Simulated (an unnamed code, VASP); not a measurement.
One calculation of InP, two programs

The input POSCAR:

```
InP
1.0
    0.0000000000      2.9535689145      2.8649618471
    2.9535689145      0.0000000000      2.8649618471
    2.9535689145      2.9535689145      0.0000000000
In P
1 1
Direct
    0.0000000000      0.0000000000      0.0000000000
    0.7500000000      0.7500000000      0.7500000000
```

INCAR.step1

```
SYSTEM = InP
PREC = Accurate
ENCUT = 520
ISMEAR = 0
SIGMA = 0.05
LREAL = .FALSE.
LASPH = .TRUE.
NELM = 80
NBANDS = 16
GGA = PE
ALGO = Normal
EDIFF = 1E-4
LWAVE = .TRUE.
LCHARG = .FALSE.
```

The input INCAR.step2:

```
SYSTEM = InP
PREC = Accurate
ENCUT = 520
EDIFF = 1E-6
ISMEAR = 0
SIGMA = 0.05
LREAL = .FALSE.
LASPH = .TRUE.
NELM = 80
ALGO = Normal
ISIF = 2
LWAVE = .FALSE.
LCHARG = .FALSE.
METAGGA = R2SCAN
LMIXTAU = .TRUE.
NBANDS = 16
ISTART = 1
```

KPOINTS

```
Automatic mesh
0
G
  8 8 8
  0 0 0
```

Input for the unnamed code:

```yaml
crystal:
  lattice:
    - [0.0, 2.9535689145, 2.8649618471]
    - [2.9535689145, 0.0, 2.8649618471]
    - [2.9535689145, 2.9535689145, 0.0]
  atoms:
    - { symbol: In, position: [0.0, 0.0, 0.0] }
    - { symbol: P, position: [0.75, 0.75, 0.75] }
basis:
  ecutwfc: 500
kpoints:
  mp_grid: { grid: [8, 8, 8] }
hamiltonian:
  xc: r2scan
scf:
  occupations: { method: gaussian, width: 0.05 }
output:
  forces: true
  stress: true
  eigenvalues: true
  write_density: true
  write_potential: true
  elf: true
  volumetric_format: npy
```

Change from the starting cell: strain +0.000 along x and y, -0.030 along z, atoms carried along.

Alike in both runs: task single point; functional r2SCAN; k mesh 8 × 8 × 8; occupations gaussian, width 0.05 eV; no spin polarisation.

|  | VASP | unnamed code |
| --- | --- | --- |
| version | VASP 6.6.1 | unnamed code |
| potentials or method | VASP PAW PBE potentials, release 64 (In_d, P) | scalar-relativistic, plane waves, PAW |
| plane-wave cutoff (eV) | 520 | 500 |
| valence electrons in the cell | 18 | 18 |

|  | VASP | unnamed code | unnamed code less VASP |
| --- | --- | --- | --- |
| gap on the k mesh at the Fermi level (eV) | 1.11 | 1.11 | -0.004 |
| least direct gap on the mesh (eV) | 1.11 | 1.11 | -0.004 |
| pressure (GPa) | 2.1 | 2.2 | +0.11 |
| traceless stress, the component that is largest in VASP (GPa) | 0.84 | 0.83 | -0.009 |

VASP's potentials were made for PBE, not for r2SCAN.

Time and hardware:

|  | unnamed code | VASP |
| --- | --- | --- |
| wall time | 12 s | not given |
| run on | 2 threads | 1 core |
| processor | Intel Xeon at 2.5 GHz (Skylake/Cascade Lake) | Intel Xeon Platinum 8375C (Ice Lake) |
| launch command | `dft run input.yaml --threads 2 --pin off --max-ram 5120MiB --backend cpu --events-out ev --progress --plain --runs-dir out` | `mpirun -np 1 vasp_std > vasp.out` |

Each time is that of a single run on a shared host, so it is rough. A time includes anything else that the run computed. The unnamed code was a development build.
